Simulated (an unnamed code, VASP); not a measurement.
# Nb: VASP beside the unnamed code

```
Nb
1.0
    -1.70555    1.70555    1.58075
     1.70555   -1.70555    1.58075
     1.70555    1.70555   -1.58075
Nb
1
Direct
  0.00000 0.00000 0.00000
```

Change from the starting cell: strain +0.025 along x and y, -0.050 along z, atoms carried along.

Alike in both runs: task single point; functional r2SCAN; k mesh 20 × 20 × 20; occupations gaussian, width 0.15 eV; no spin polarisation.

```csv
,VASP,unnamed code
version,VASP 6.6.1,unnamed code
potentials or method,"VASP PAW PBE potentials, release 64 (Nb_sv)","scalar-relativistic, plane waves, PAW"
plane-wave cutoff (eV),520,500
valence electrons in the cell,13,13
```

|  | VASP | unnamed code | unnamed code less VASP |
| --- | --- | --- | --- |
| gap on the k mesh at the Fermi level (eV) | none | none | - |
| pressure (GPa) | -3.3 | -3.1 | +0.20 |
| traceless stress, the component that is largest in VASP (GPa) | 3.90 | 3.92 | +0.019 |

VASP's potentials were made for PBE, not for r2SCAN. A gap of «none» marks a metal or a gap that the smearing closes.
